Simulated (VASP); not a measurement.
# Ti8ClO16 in VASP: single point with PBE+D3(BJ)

Aim: the single point of Ti8ClO16 with PBE+D3(BJ).

All numbers are computed with VASP 6.6.1; they aren't measurements. Logs are shortened: lines on timing, memory, paths and dates and some standing lists are left out, and cuts for length are marked.

## (1) The cell of the first run

The cell holds a slab with vacuum, 25 atoms: a = 7.575 Å, b = 5.484 Å, c = 23.868 Å, α = 90.00°, β = 90.00°, γ = 110.20°.

## (2) Single point, PBE+D3(BJ), collinear spin

INCAR

```
SYSTEM = Ti8ClO16
PREC     = Accurate       ! precision mode
ENCUT    = 520            ! plane-wave cutoff, eV
EDIFF    = 1E-7           ! SCF threshold, eV
ISMEAR   = 0              ! smearing method
SIGMA    = 0.05           ! smearing width, eV
LREAL    = Auto         
LASPH    = .True.         ! aspherical terms in the spheres
NELM     = 150            ! most SCF steps
ALGO     = Normal         ! electronic algorithm
ISIF     = 2              ! what is computed and relaxed
LWAVE    = .False.        ! write WAVECAR
LCHARG   = .True.         ! write CHGCAR
ISPIN    = 2              ! spin polarisation
MAGMOM   = 0 0 0 0 0 0 0 0 0 0 0 0 0 0 0 0 0 0 0 0 0 0 0 0 1 ! initial moments
LORBIT   = 11             ! projections on sites
LMAXMIX  = 4              ! l up to which the mixer works
LDIPOL   = .True.       
IDIPOL   = 3            
DIPOL    = 0.5 0.5 0.467
GGA      = PE             ! functional
IVDW     = 12             ! dispersion correction
LVHAR    = .True.       
LVACPOTAV= .True.       
NBANDS   = 122            ! bands
KPAR     = 2
```

KPOINTS

```
Automatic mesh
0
Gamma
  2 3 1
  0 0 0
```

POSCAR

```
Ti8ClO16
1.0
    7.5747420773      0.0000000000      0.0000000000
   -1.8936855193      5.1466543491      0.0000000000
    0.0000000000      0.0000000000     23.8678571424
O Ti Cl
16 8 1
Direct
    0.1576574046      0.6306296184      0.3351788119
    0.6576574046      0.6306296184      0.3351788119
    0.2995803411      0.1983213645      0.3720660547
    0.7995803411      0.1983213645      0.3720660547
    0.4777260877      0.9109043507      0.3965902711
    0.9777260877      0.9109043507      0.3965902711
    0.1196490242      0.4785960968      0.4334775139
    0.6196490242      0.4785960968      0.4334775139
    0.2238692229      0.9034977061      0.4830140177
    0.7265259026      0.9020378157      0.4846703975
    0.3660546567      0.4652362337      0.5199591941
    0.8644803110      0.4566755171      0.5207000103
    0.5428892986      0.1818302076      0.5522449970
    0.0484373232      0.1841753615      0.5542267490
    0.1913570820      0.7629895455      0.5814348632
    0.6898656787      0.7508331746      0.5816215566
    0.0676917461      0.2707669845      0.3658845415
    0.5676917461      0.2707669845      0.3658845415
    0.2096146827      0.8384587307      0.4027717843
    0.7096146827      0.8384587307      0.4027717843
    0.1352051233      0.5367213474      0.5202434341
    0.6320850220      0.5351414590      0.5176405718
    0.2694713377      0.0788758724      0.5472571564
    0.7725279519      0.0901105394      0.5503081131
    0.7583349311      1.0593796677      0.6544886208
```

Potentials or basis: VASP PAW PBE potentials, release 64 (O, Ti_sv, Cl).

The run is started by

```console
cat potpaw_PBE.64/O/POTCAR potpaw_PBE.64/Ti_sv/POTCAR potpaw_PBE.64/Cl/POTCAR > POTCAR
mpirun -np 4 vasp_std > vasp.out
```

OUTCAR:

```text
SYSTEM = Ti8ClO16
   PREC = Accurate
   ENCUT = 520
   EDIFF = 1E-7
   ISMEAR = 0
   LREAL = Auto
   LASPH = .True.
   NELM = 150
   ISIF = 2
   ISPIN = 2
   LORBIT = 11
   GGA = PE
   IVDW = 12
 IVDW          = 12

 ion  position               nearest neighbor table
   1  0.158  0.631  0.335-  19 1.94  17 1.99
   2  0.658  0.631  0.335-  20 1.94  18 1.99
   3  0.300  0.198  0.372-  17 1.94  18 1.94  19 1.99
   4  0.800  0.198  0.372-  18 1.94  17 1.94  20 1.99
   5  0.478  0.911  0.397-  20 1.94  19 1.94  18 1.99
   6  0.978  0.911  0.397-  19 1.94  20 1.94  17 1.99
   7  0.120  0.479  0.433-  17 1.94  19 1.99  21 2.09
   8  0.620  0.479  0.433-  18 1.94  20 1.99  22 2.03
   9  0.224  0.903  0.483-  23 1.78  19 1.94  21 2.09
  10  0.727  0.902  0.485-  24 1.84  20 1.98  22 2.05
  11  0.366  0.465  0.520-  22 1.92  21 1.92  23 2.09
  12  0.864  0.457  0.521-  21 1.94  22 1.95  24 2.01
  13  0.543  0.182  0.552-  23 1.95  24 1.97  22 2.00
  14  0.048  0.184  0.554-  23 1.96  24 1.97  21 1.99
  15  0.191  0.763  0.581-  23 1.82  21 1.87
  16  0.690  0.751  0.582-  22 1.89  24 1.90
  17  0.068  0.271  0.366-   3 1.94   4 1.94   7 1.94   6 1.99   1 1.99
  18  0.568  0.271  0.366-   4 1.94   3 1.94   8 1.94   5 1.99   2 1.99
  19  0.210  0.838  0.403-   6 1.94   5 1.94   1 1.94   9 1.94   3 1.99   7 1.99
  20  0.710  0.838  0.403-   5 1.94   6 1.94   2 1.94  10 1.98   4 1.99   8 1.99
  21  0.135  0.537  0.520-  15 1.87  11 1.92  12 1.94  14 1.99   9 2.09   7 2.09  23 2.86
  22  0.632  0.535  0.518-  16 1.89  11 1.92  12 1.95  13 2.00   8 2.03  10 2.05
  23  0.269  0.079  0.547-   9 1.78  15 1.82  13 1.95  14 1.96  11 2.09  21 2.86
  24  0.773  0.090  0.550-  10 1.84  16 1.90  13 1.97  14 1.97  12 2.01  25 2.49
  25  0.758  0.059  0.654-  24 2.49

  Warning from LATTYP: Monoclinic adjustment (A1->A3, A2->A1, A3->A2)!
  LATTYP: Found a simple monoclinic cell.
 ALAT       =     5.4839853971
 B/A-ratio  =     4.3522831325
 C/A-ratio  =     1.3812476746
 COS(beta)  =    -0.3453119186

  Lattice vectors:

 A1 = (  -1.8936855193,   5.1466543491,   0.0000000000)
 A2 = (   0.0000000000,   0.0000000000,  23.8678571424)
 A3 = (   7.5747420773,   0.0000000000,   0.0000000000)

Analysis of symmetry for initial positions (statically):
=====================================================================
 Subroutine PRICEL returns:
 Original cell was already a primitive cell.

 Routine SETGRP: Setting up the symmetry group for a
 simple monoclinic supercell.

 Subroutine GETGRP returns: Found  1 space group operations
 (whereof  1 operations were pure point group operations)
 out of a pool of  4 trial point group operations.

The static configuration has the point symmetry C_1 .

Analysis of symmetry for dynamics (positions and initial velocities):
=====================================================================
 Subroutine PRICEL returns:
 Original cell was already a primitive cell.

 Routine SETGRP: Setting up the symmetry group for a
 simple monoclinic supercell.

 Subroutine GETGRP returns: Found  1 space group operations
 (whereof  1 operations were pure point group operations)
 out of a pool of  4 trial point group operations.

The dynamic configuration has the point symmetry C_1 .

Analysis of structural, dynamic, and magnetic symmetry:
=====================================================================
 Subroutine PRICEL returns:
 Original cell was already a primitive cell.

 Routine SETGRP: Setting up the symmetry group for a
 simple monoclinic supercell.

 Subroutine GETGRP returns: Found  1 space group operations
 (whereof  1 operations were pure point group operations)
 out of a pool of  4 trial point group operations.

The overall configuration has the point symmetry C_1 .

 Subroutine INISYM returns: Found  1 space group operations
 (whereof  1 operations are pure point group operations),
 and found     1 'primitive' translations

----------------------------------------------------------------------------------------

                                     Primitive cell

  volume of cell :     930.4784

  direct lattice vectors                    reciprocal lattice vectors
     7.574742077  0.000000000  0.000000000     0.132017696  0.048575246  0.000000000
    -1.893685519  5.146654349  0.000000000     0.000000000  0.194300983  0.000000000
     0.000000000  0.000000000 23.867857142     0.000000000  0.000000000  0.041897351

  length of vectors
     7.574742077  5.483985397 23.867857142     0.140670632  0.194300983  0.041897351

[... 104 lines left out ...]
   NELM   =    150;   NELMIN=  2; NELMDL= -5     # of ELM steps
   EDIFF  = 0.1E-06   stopping-criterion for ELM
   LREAL  =      T    real-space projection
   EDIFFG = 0.1E-05   stopping-criterion for IOM
   NSW    =      0    number of steps for IOM
   IBRION =     -1    ionic relax: 0-MD 1-quasi-New 2-CG
   NFREE  =      0    steps in history (QN), initial steepest desc. (CG)
   ISIF   =      2    stress and relaxation
   ISYM   =      2    0-nonsym 1-usesym 2-fastsym
   POTIM  = 0.5000    time-step for ionic-motion
   TEBEG  =    0.0;   TEEND  =   0.0 temperature during run
   PSTRESS=    0.0 pullay stress
   NELECT =     199.0000    total number of electrons
   NUPDOWN=      -1.0000    fix difference up-down
   EMIN   =  10.00;   EMAX   =-10.00  energy-range for DOS
   EFERMI =   0.00;   METHOD = LEGACY
   ISMEAR =     0;   SIGMA  =   0.05  broadening in eV -4-tet -1-fermi 0-gaus
   EFERMI_NEDOS =   21; number of points for ismear=-14 and -15
   IALGO  =     38    algorithm
   IMIX   =      4    mixing-type and parameters
     AMIX     =   0.40;   BMIX     =  1.00
     AMIX_MAG =   1.60;   BMIX_MAG =  1.00
  volume/ion in A,a.u.               =      37.22       251.17
  Fermi-wavevector in a.u.,A,eV,Ry     =   0.979017  1.850075 13.040846  0.958475
  Thomas-Fermi vector in A             =   2.109838
   LORBIT       =     11    0 simple, 1 ext, 2 COOP (PROOUT), +10 PAW based schemes
   GGA     = PE    functional components
   LHFCALC =     F    Hartree Fock is set to
   AEXX    =    0.0000 exact exchange contribution
   IVDW    =    12    specifies the selected vdW correction
   LEPSILON=     F    determine dielectric tensor
   LRPA    =     F    only Hartree local field effects (RPA)
 spin polarized calculation
 Gauss-broadening in eV      SIGMA  =   0.05
  energy-cutoff  :      520.00
  volume of cell :      930.48
 maximum number of plane-waves:     25078
   NGX = 29   NGY = 21   NGZ = 89

 dipolmoment           0.000000      0.000000     -0.010325 electrons x Angstroem

 number of electron     198.9999983 magnetization       1.0000000

 dipolmoment           0.000000      0.000000      0.159292 electrons x Angstroem

 Free energy of the ion-electron system (eV)
  ---------------------------------------------------
  ext. energy  EPLUGINS =         0.00000000
  ---------------------------------------------------
  free energy    TOTEN  =      -212.41713926 eV

  energy without entropy =     -212.41713926  energy(sigma->0) =     -212.41713926

 E-fermi :  -3.4197     XC(G=0):  -3.9753

 val. band max:       -3.7317979591   @ k =   0.0000   0.0000   0.0000
 cond. band min:      -3.1236972663   @ k =   0.0000   0.3333   0.0000
 fundamental gap:      0.6081006928
 Fermi energy:        -3.4196744125

 spin component 1

 k-point     1 :       0.0000    0.0000    0.0000
  band No.  band energies     occupation
      1     -60.5637      1.00000
      2     -60.4751      1.00000
      3     -60.4122      1.00000
      4     -60.3225      1.00000
      5     -60.2976      1.00000
      6     -60.1477      1.00000
[... 445 lines left out ...]
    110      -0.5675      0.00000
    111      -0.5379      0.00000
 Fermi energy:        -3.4196744125

 spin component 2

 k-point     1 :       0.0000    0.0000    0.0000
  band No.  band energies     occupation
      1     -60.5649      1.00000
      2     -60.4754      1.00000
      3     -60.3741      1.00000
      4     -60.3361      1.00000
      5     -60.2989      1.00000
      6     -60.1483      1.00000
[... 445 lines left out ...]
    110      -0.5635      0.00000
    111      -0.5329      0.00000
 [bands above 111 left out]

------------------------ aborting loop because EDIFF is reached ----------------------------------------

 vacuum level on the upper side and lower side of the slab       (xc-potential included)         0.232        -0.360

 Edisp (eV)   -3.96141

 E8    (eV) :    -1.6192

  FORCE on cell =-STRESS in cart. coord.  units (eV):
  Direction    XX          YY          ZZ          XY          YZ          ZX
  --------------------------------------------------------------------------------------
  -------------------------------------------------------------------------------------
  Total      -3.26045   -13.29353    -4.65337    -0.03303    -3.45689    -0.00220
  in kB      -5.61412   -22.88993    -8.01258    -0.05687    -5.95237    -0.00379
  external pressure =      -12.17 kB  Pullay stress =        0.00 kB

 VOLUME and BASIS-vectors are now :
 -----------------------------------------------------------------------------
  energy-cutoff  :      520.00
  volume of cell :      930.48
      direct lattice vectors                 reciprocal lattice vectors
     7.574742077  0.000000000  0.000000000     0.132017696  0.048575246  0.000000000
    -1.893685519  5.146654349  0.000000000     0.000000000  0.194300983  0.000000000
     0.000000000  0.000000000 23.867857142     0.000000000  0.000000000  0.041897351

 POSITION                                       TOTAL-FORCE (eV/Angst)
 -----------------------------------------------------------------------------------
      0.00000      3.24563      8.00000         0.001635     -1.578854      0.970360
      3.78737      3.24563      8.00000         0.000286     -1.587277      1.063382
      1.89369      1.02069      8.88042         0.102228      0.266871     -1.121781
      5.68106      1.02069      8.88042        -0.101012      0.192989     -1.104148
      1.89369      4.68811      9.46576         0.073146      0.346587      0.050655
      5.68106      4.68811      9.46576        -0.081156      0.282887      0.020432
[... 17 lines left out ...]
      5.68106      0.46377     13.13468        -0.007802      0.051626      0.033731
      5.63175      0.30561     15.62124        -0.002535      0.004699      0.019128
 -----------------------------------------------------------------------------------
    total drift:                                0.024694      0.008478      0.006501

  FREE ENERGIE OF THE ION-ELECTRON SYSTEM (eV)
  ---------------------------------------------------
  free  energy   TOTEN  =      -216.3785463736 eV

  energy  without entropy=     -216.3785463736  energy(sigma->0) =     -216.37854637

 vacuum level on the upper side and lower side of the slab         3.726         2.987

 total charge

# of ion       s       p       d       tot
------------------------------------------
    1        1.579   3.363   0.000   4.941
    2        1.579   3.360   0.000   4.939
    3        1.571   3.503   0.000   5.074
    4        1.571   3.502   0.000   5.074
    5        1.573   3.502   0.000   5.074
    6        1.573   3.502   0.000   5.075
[... 17 lines left out ...]
   24        2.222   6.277   1.779  10.278
   25        1.619   3.374   0.000   4.993
--------------------------------------------------
tot         44.547 108.933  14.183 167.663

 magnetization (x)

# of ion       s       p       d       tot
------------------------------------------
    1        0.000   0.001   0.000   0.001
    2        0.000   0.014   0.000   0.014
    3        0.000   0.000   0.000   0.000
    4        0.000   0.001   0.000   0.001
    5        0.000   0.001   0.000   0.001
    6        0.000   0.000   0.000   0.000
[... 17 lines left out ...]
   24       -0.001  -0.001  -0.022  -0.024
   25        0.013   0.457   0.000   0.470
--------------------------------------------------
tot          0.033   0.777   0.017   0.827
```

Run time: 14 min. Hardware: 4 MPI ranks of Intel Xeon Platinum 8259CL at 2.50GHz (Skylake/Cascade Lake), shared host; peak memory 0.9 GiB.

Results:

```yaml
Free_energy: -216.3785 eV
Largest_force: 4.628 eV/Å
Band_gap_on_the_k_mesh: 0.61 eV
Net_moment: 1.00 μB per cell
Site_moments: O +0.00, +0.01, +0.02, -0.00, +0.27 (each value once); Ti -0.00, +0.00, +0.06, -0.02 (each value once); Cl +0.47 μB
Valence_electrons_inside_the_program's_atomic_spheres: O 4.94, 5.07, 5.08, 5.02, 5.03, 5.09, 5.06, 5.01, 4.96 (each value once); Ti 10.19, 10.18, 10.27, 10.26, 10.24, 10.40, 10.28 (each value once); Cl 4.99
Dispersion_energy_per_atom: -0.158 eV
Ionisation_potential_of_the_upper_face: 7.46 eV
```

Forces in eV/Å, atoms in the order of the input:
```
O    0.002 -1.579  0.970
O    0.000 -1.587  1.063
O    0.102  0.267 -1.122
O   -0.101  0.193 -1.104
O    0.073  0.347  0.051
O   -0.081  0.283  0.020
O   -0.012 -0.810  0.013
O    0.011 -0.873  0.034
O   -0.011 -0.021 -0.060
O    0.002 -0.002 -0.054
O    0.005  0.010 -0.022
O    0.001  0.034 -0.016
O   -0.002 -0.019  0.010
O    0.008 -0.010  0.014
O   -0.009 -0.033  0.099
O    0.004 -0.031  0.078
Ti   0.030  4.135  2.078
Ti  -0.022  3.802  1.856
Ti  -0.046 -2.315 -2.293
Ti   0.064 -1.851 -1.709
Ti  -0.011 -0.041 -0.026
Ti   0.006 -0.040  0.007
Ti  -0.002  0.084  0.062
Ti  -0.008  0.052  0.034
Cl  -0.003  0.005  0.019
```

Caveat: the k points lie up to 0.44 Å⁻¹ apart.
